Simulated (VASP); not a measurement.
# TaCl2F (P6_3mc) in VASP: relaxation of cell and atoms with PBE

Aim: the relaxation of cell and atoms of TaCl2F with PBE.

All numbers are computed with VASP 6.6.1; they aren't measurements. Logs are shortened: lines on timing, memory, paths and dates and some standing lists are left out, and cuts for length are marked.

## (1) The cell of the first run

It takes space group P6_3mc (No. 186, hexagonal). Conventional cell: a = 4.493 Å, b = 4.493 Å, c = 11.206 Å, α = 90.00°, β = 90.00°, γ = 120.00°. Within 3.6 Å of Ta (site symmetry 3m) lie 3 F at 2.73 Å and 6 Cl at 2.82 Å. Within 2.9 Å of Cl (site symmetry 3m) lie 1 Cl at 2.22 Å and 3 Ta at 2.82 Å. Cl (site symmetry 3m) has 1 Cl at 2.22 Å and 3 F at 2.61 Å and 3 Ta at 2.82 Å within 2.9 Å. Within 3.4 Å of F (site symmetry 3m) lie 6 Cl at 2.61 to 3.25 Å and 3 Ta at 2.73 Å.

## (2) Relaxation of cell and atoms, PBE

The input, INCAR:

```
SYSTEM = TaCl2F
ALGO     = Normal         ! electronic algorithm
EDIFF    = 1E-6           ! SCF threshold, eV
EDIFFG   = -0.08          ! ionic threshold
ENCUT    = 600            ! plane-wave cutoff, eV
GGA      = PE             ! functional
IBRION   = 2              ! ionic algorithm
ISIF     = 3              ! what is computed and relaxed
ISMEAR   = 0              ! smearing method
LASPH    = .TRUE.         ! aspherical terms in the spheres
LCHARG   = .FALSE.        ! write CHGCAR
LREAL    = .FALSE.        ! projectors in reciprocal space
LWAVE    = .FALSE.        ! write WAVECAR
NELM     = 60             ! most SCF steps
NSW      = 36             ! ionic steps
PREC     = Accurate       ! precision mode
SIGMA    = 0.15           ! smearing width, eV
```

The input, KPOINTS:

```
k-points
0
G
  3 3 1
  0 0 0
```

The input, POSCAR:

```
TaCl2F
1.0
    4.4932995800      0.0000000000      0.0000000000
   -2.2466497900      3.8913115900      0.0000000000
    0.0000000000      0.0000000000     11.2057590400
Ta Cl F
2 4 2
Direct
    0.3333333300      0.6666666700      0.3753497000
    0.6666666700      0.3333333300      0.8753497000
    0.0000000000      0.0000000000      0.4738795800
    0.0000000000      0.0000000000      0.9738795800
    0.0000000000      0.0000000000      0.7755527900
    0.0000000000      0.0000000000      0.2755527900
    0.3333333300      0.6666666700      0.7987128700
    0.6666666700      0.3333333300      0.2987128700
```

Potentials or basis: VASP PAW PBE potentials, release 64 (Ta_pv, Cl, F).

Run with:

```console
cat potpaw_PBE.64/Ta_pv/POTCAR potpaw_PBE.64/Cl/POTCAR potpaw_PBE.64/F/POTCAR > POTCAR
mpirun -np 1 vasp_std > vasp.out
```

OUTCAR:

```text
SYSTEM = TaCl2F
   EDIFF = 1E-6
   EDIFFG = -0.08
   ENCUT = 600
   GGA = PE
   IBRION = 2
   ISIF = 3
   ISMEAR = 0
   LASPH = .TRUE.
   LREAL = .FALSE.
   NELM = 60
   NSW = 36
   PREC = Accurate

 ion  position               nearest neighbor table
   1  0.333  0.667  0.375-   8 2.73   8 2.73   8 2.73   3 2.82   3 2.82   3 2.82   6 2.82   6 2.82
                             6 2.82
   2  0.667  0.333  0.875-   7 2.73   7 2.73   7 2.73   4 2.82   4 2.82   4 2.82   5 2.82   5 2.82
                             5 2.82
   3  0.000  0.000  0.474-   6 2.22   1 2.82   1 2.82   1 2.82
   4  0.000  0.000  0.974-   5 2.22   2 2.82   2 2.82   2 2.82
   5  0.000  0.000  0.776-   4 2.22   2 2.82   2 2.82   2 2.82
   6  0.000  0.000  0.276-   3 2.22   1 2.82   1 2.82   1 2.82
   7  0.333  0.667  0.799-   2 2.73   2 2.73   2 2.73
   8  0.667  0.333  0.299-   1 2.73   1 2.73   1 2.73

  LATTYP: Found a hexagonal cell.
 ALAT       =     4.4932995800
 C/A-ratio  =     2.4938820215

  Lattice vectors:

 A1 = (   4.4932995800,   0.0000000000,   0.0000000000)
 A2 = (  -2.2466497900,   3.8913115900,   0.0000000000)
 A3 = (   0.0000000000,   0.0000000000,  11.2057590400)

Analysis of symmetry for initial positions (statically):
=====================================================================
 Subroutine PRICEL returns:
 Original cell was already a primitive cell.

 Routine SETGRP: Setting up the symmetry group for a
 hexagonal supercell.

 Subroutine GETGRP returns: Found 12 space group operations
 (whereof  6 operations were pure point group operations)
 out of a pool of 24 trial point group operations.

The static configuration has the point symmetry C_3v.
 The point group associated with its full space group is C_6v.

Analysis of symmetry for dynamics (positions and initial velocities):
=====================================================================
 Subroutine PRICEL returns:
 Original cell was already a primitive cell.

 Routine SETGRP: Setting up the symmetry group for a
 hexagonal supercell.

 Subroutine GETGRP returns: Found 12 space group operations
 (whereof  6 operations were pure point group operations)
 out of a pool of 24 trial point group operations.

The dynamic configuration has the point symmetry C_3v.
 The point group associated with its full space group is C_6v.

 Subroutine INISYM returns: Found 12 space group operations
 (whereof  6 operations are pure point group operations),
 and found     1 'primitive' translations

----------------------------------------------------------------------------------------

                                     Primitive cell

  volume of cell :     195.9308

  direct lattice vectors                    reciprocal lattice vectors
     4.493299580  0.000000000  0.000000000     0.222553601  0.128491381  0.000000000
    -2.246649790  3.891311590  0.000000000     0.000000000  0.256982762  0.000000000
     0.000000000  0.000000000 11.205759040     0.000000000  0.000000000  0.089239827

  length of vectors
     4.493299580  4.493299586 11.205759040     0.256982762  0.256982762  0.089239827

  position of ions in fractional coordinates (direct lattice)
     0.333333330  0.666666670  0.375349700
     0.666666670  0.333333330  0.875349700
     0.000000000  0.000000000  0.473879580
     0.000000000  0.000000000  0.973879580
     0.000000000  0.000000000  0.775552790
     0.000000000  0.000000000  0.275552790
     0.333333330  0.666666670  0.798712870
     0.666666670  0.333333330  0.298712870

  ion indices of the primitive-cell ions
   primitive index   ion index
                 1           1
                 2           2
                 3           3
                 4           4
                 5           5
                 6           6
                 7           7
                 8           8

----------------------------------------------------------------------------------------

 KPOINTS: k-points

Automatic generation of k-mesh.
 Grid dimensions read from file:
 generate k-points for:    3    3    1

 Generating k-lattice:

  Cartesian coordinates                     Fractional coordinates (reciprocal lattice)
     0.074184534  0.042830460  0.000000000     0.333333333  0.000000000  0.000000000
     0.000000000  0.085660921  0.000000000     0.000000000  0.333333333  0.000000000
     0.000000000  0.000000000  0.089239827     0.000000000  0.000000000  1.000000000

  Length of vectors
     0.085660921  0.085660921  0.089239827

  Shift w.r.t. Gamma in fractional coordinates (k-lattice)
     0.000000000  0.000000000  0.000000000

 Subroutine IBZKPT returns following result:
 ===========================================

 Found      3 irreducible k-points:

 Following reciprocal coordinates:
            Coordinates               Weight
  0.000000  0.000000  0.000000      1.000000
  0.333333  0.000000  0.000000      6.000000
  0.333333  0.333333  0.000000      2.000000
   k-points           NKPTS =      3   k-points in BZ     NKDIM =      3   number of bands    NBANDS=     38
   number of dos      NEDOS =    301   number of ions     NIONS =      8
   total plane-waves  NPLWV = 116640
   dimension x,y,z NGX =    36 NGY =   36 NGZ =   90
   dimension x,y,z NGXF=    72 NGYF=   72 NGZF=  180
   ions per type =               2   4   2
   NGX,Y,Z   is equivalent  to a cutoff of  13.32, 13.32, 13.35 a.u.
   NGXF,Y,Z  is equivalent  to a cutoff of  26.64, 26.64, 26.70 a.u.
 SYSTEM =  TaCl2F
   PREC   = accura    normal or accurate (medium, high low for compatibility)
   ISTART =      0    job   : 0-new  1-cont  2-samecut
   ICHARG =      2    charge: 1-file 2-atom 10-const
   ISPIN  =      1    spin polarized calculation?
   LNONCOLLINEAR =      F non collinear calculations
   LSORBIT =      F    spin-orbit coupling
   LASPH  =      T    aspherical Exc in radial PAW
   ENCUT  =  600.0 eV  44.10 Ry    6.64 a.u.   8.97  8.97 22.38*2*pi/ulx,y,z
   NELM   =     60;   NELMIN=  2; NELMDL= -5     # of ELM steps
   EDIFF  = 0.1E-05   stopping-criterion for ELM
   LREAL  =      F    real-space projection
   EDIFFG = -.8E-01   stopping-criterion for IOM
   NSW    =     36    number of steps for IOM
   IBRION =      2    ionic relax: 0-MD 1-quasi-New 2-CG
   NFREE  =      1    steps in history (QN), initial steepest desc. (CG)
   ISIF   =      3    stress and relaxation
   ISYM   =      2    0-nonsym 1-usesym 2-fastsym
   POTIM  = 0.5000    time-step for ionic-motion
   TEBEG  =    0.0;   TEEND  =   0.0 temperature during run
   PSTRESS=    0.0 pullay stress
   NELECT =      64.0000    total number of electrons
   NUPDOWN=      -1.0000    fix difference up-down
   EMIN   =  10.00;   EMAX   =-10.00  energy-range for DOS
   EFERMI =   0.00;   METHOD = LEGACY
   ISMEAR =     0;   SIGMA  =   0.15  broadening in eV -4-tet -1-fermi 0-gaus
   EFERMI_NEDOS =   21; number of points for ismear=-14 and -15
   IALGO  =     38    algorithm
   IMIX   =      4    mixing-type and parameters
     AMIX     =   0.40;   BMIX     =  1.00
     AMIX_MAG =   1.60;   BMIX_MAG =  1.00
  volume/ion in A,a.u.               =      24.49       165.28
  Fermi-wavevector in a.u.,A,eV,Ry     =   1.127459  2.130588 17.295221  1.271163
  Thomas-Fermi vector in A             =   2.264145
   LORBIT       =      0    0 simple, 1 ext, 2 COOP (PROOUT), +10 PAW based schemes
   GGA     = PE    functional components
   LHFCALC =     F    Hartree Fock is set to
   AEXX    =    0.0000 exact exchange contribution
   IVDW    =     0    specifies the selected vdW correction
   LEPSILON=     F    determine dielectric tensor
   LRPA    =     F    only Hartree local field effects (RPA)
 conjugate gradient relaxation of ions
 non-spin polarized calculation
 Gauss-broadening in eV      SIGMA  =   0.15
  energy-cutoff  :      600.00
  volume of cell :      195.93
 maximum number of plane-waves:      6561
 NGX is ok and might be reduce to    36
   NGX = 17   NGY = 17   NGZ = 45

--------------------------------------- Ionic step        1  -------------------------------------------

 number of electron      64.0000010 magnetization

 Free energy of the ion-electron system (eV)
  ---------------------------------------------------
  ext. energy  EPLUGINS =         0.00000000
  ---------------------------------------------------
  free energy    TOTEN  =       -32.62580781 eV

  energy without entropy =      -32.51173992  energy(sigma->0) =      -32.56877386

------------------------ aborting loop because EDIFF is reached ----------------------------------------

  FORCE on cell =-STRESS in cart. coord.  units (eV):
  Direction    XX          YY          ZZ          XY          YZ          ZX
  --------------------------------------------------------------------------------------
  -------------------------------------------------------------------------------------
  Total      -20.9672977    -20.9672978     25.9383005      0.0000000      0.0000000      0.0000000
  in kB     -171.4550899   -171.4550905    212.1042825      0.0000000      0.0000000      0.0000000
  external PRESSURE =     -43.6019660 kB  Pullay stress =       0.0000000 kB
[... 107 lines left out ...]
  FREE ENERGIE OF THE ION-ELECTRON SYSTEM (eV)
  ---------------------------------------------------
  free  energy   TOTEN  =       -39.4541523917 eV

  energy  without entropy=      -39.3802953782  energy(sigma->0) =      -39.41722388

[... ionic steps 4 to 15 ...]

--------------------------------------- Ionic step       16  -------------------------------------------

 number of electron      63.9999978 magnetization

------------------------ aborting loop because EDIFF is reached ----------------------------------------

  FORCE on cell =-STRESS in cart. coord.  units (eV):
  Direction    XX          YY          ZZ          XY          YZ          ZX
  --------------------------------------------------------------------------------------
  -------------------------------------------------------------------------------------
  Total       -1.2522195     -1.2522195     -0.3522026      0.0000000      0.0000000      0.0000000
  in kB      -11.6816254    -11.6816254     -3.2856050      0.0000000      0.0000000      0.0000000
  external PRESSURE =      -8.8829519 kB  Pullay stress =       0.0000000 kB
[... 69 lines left out ...]
  energy  without entropy=      -42.9237299353  energy(sigma->0) =      -42.94812958

--------------------------------------- Ionic step       18  -------------------------------------------

 number of electron      63.9999982 magnetization

 Free energy of the ion-electron system (eV)
  ---------------------------------------------------
  ext. energy  EPLUGINS =         0.00000000
  ---------------------------------------------------
  free energy    TOTEN  =       -42.97736914 eV

  energy without entropy =      -42.92674442  energy(sigma->0) =      -42.95205678

 E-fermi :   4.2249     XC(G=0):  -8.8514

 val. band max:        4.1369305054   @ k =   0.0000   0.0000   0.0000
 cond. band min:       4.3192584460   @ k =   0.3333   0.3333   0.0000
 fundamental gap:      0.1823279406
 Fermi energy:         4.2249379698

 k-point     1 :       0.0000    0.0000    0.0000
  band No.  band energies     occupation
      1     -32.7776      2.00000
      2     -32.7776      2.00000
      3     -32.7776      2.00000
      4     -32.7776      2.00000
      5     -32.2609      2.00000
      6     -32.2609      2.00000
[... 30 lines left out ...]
     37       6.0373      0.00000
     38       6.0373      0.00000

 k-point     2 :       0.3333    0.0000    0.0000
  band No.  band energies     occupation
      1     -32.8824      2.00000
      2     -32.8824      2.00000
      3     -32.7935      2.00000
      4     -32.7935      2.00000
      5     -32.2512      2.00000
      6     -32.2512      2.00000
[... 30 lines left out ...]
     37       5.1441      0.00000
     38       5.2410      0.00000

 k-point     3 :       0.3333    0.3333    0.0000
  band No.  band energies     occupation
      1     -32.8991      2.00000
      2     -32.8991      2.00000
      3     -32.8363      2.00000
      4     -32.8363      2.00000
      5     -32.2463      2.00000
      6     -32.2463      2.00000
[... 65 lines left out ...]
  FREE ENERGIE OF THE ION-ELECTRON SYSTEM (eV)
  ---------------------------------------------------
  free  energy   TOTEN  =       -42.9773691374 eV

  energy  without entropy=      -42.9267444170  energy(sigma->0) =      -42.95205678

 reached required accuracy - stopping structural energy minimisation
```

Run time: 4.5 min. Hardware: 1 thread of Intel Xeon Platinum 8559C (Emerald Rapids), shared host; peak memory 0.37 GiB.

Results:

```
Free energy                            : -42.9774 eV
Relaxed volume                         : 21.38 Å³/atom
Relaxed cell                           : a = 3.830 Å, b = 3.830 Å, c = 13.464 Å, α = 90.00°, β = 90.00°, γ = 120.00°
Space group after relaxing (to 0.05 Å) : P6_3/mmc (No. 194)
Energy gained by relaxing              : 1293.9 meV/atom
Ionic steps                            : 18
Pressure after relaxing                : 0.2 GPa
Largest force after relaxing           : 0.066 eV/Å
Band gap on the k mesh                 : zero (band 32 reaches 4.32 eV, above the bottom of band 33 at 4.12 eV)
```

Forces on the atoms (eV/Å):
```
Ta   0.000  0.000  0.066
Ta   0.000  0.000  0.066
Cl   0.000  0.000  0.011
Cl   0.000  0.000  0.011
Cl   0.000  0.000 -0.039
Cl   0.000  0.000 -0.039
F    0.000  0.000 -0.039
F    0.000  0.000 -0.039
```

The path:
```csv
step,energy change (eV),largest force (eV/Å),pressure (GPa),volume (Å³)
1,0.0000,6.5393,-4.36,195.93
2,-6.7613,2.5184,-5.26,172.90
3,-6.8283,2.4371,-6.10,176.01
4,-6.8287,2.4205,-6.26,176.59
5,-7.7675,2.5325,5.07,154.18
6,-7.7674,2.5329,5.09,154.14
7,-8.8214,2.3056,5.75,152.30
8,-9.4941,1.7028,9.44,146.78
9,-9.8030,1.0352,7.45,148.91
10,-10.0991,0.7047,-3.34,166.75
11,-10.1696,0.2478,-0.57,160.90
12,-10.2528,0.3232,0.09,161.34
13,-10.2708,0.3911,0.70,161.63
14,-10.3005,0.3212,0.26,163.95
15,-10.3396,0.1637,-0.68,170.14
16,-10.3417,0.1474,-0.89,171.75
17,-10.3467,0.1538,0.97,170.49
18,-10.3516,0.0661,0.18,171.01
```

Final structure:
```
Ta Cl F
1.0
     3.82957    0.00000    0.00000
    -1.91478    3.31650    0.00000
     0.00000    0.00000   13.46437
Ta Cl F
2 4 2
Direct
  0.33333 0.66667 0.35544
  0.66667 0.33333 0.85544
  0.00000 0.00000 0.46891
  0.00000 0.00000 0.96891
  0.00000 0.00000 0.74294
  0.00000 0.00000 0.24294
  0.33333 0.66667 0.85621
  0.66667 0.33333 0.35621
```

Levels at points of the mesh, in eV from the Fermi level:
| k point | band 28 | band 29 | band 30 | band 31 | band 32 | band 33 | band 34 | band 35 | band 36 | band 37 |
| --- | --- | --- | --- | --- | --- | --- | --- | --- | --- | --- |
| (0.00, 0.00, 0.00) | -5.08 | -4.91 | -4.18 | -0.82 | -0.76 | -0.10 | -0.10 | -0.09 | -0.09 | 1.81 |

Caveat: the k points lie up to 0.63 Å⁻¹ apart in the final cell; spin-orbit coupling is left out, which moves the levels of the heavy elements; this functional lacks dispersion, which binds the layers, so the pressure and a relaxed spacing across them are unreliable; the relaxation stopped at a loose force limit of 0.08 eV/Å, so its end isn't a converged minimum.
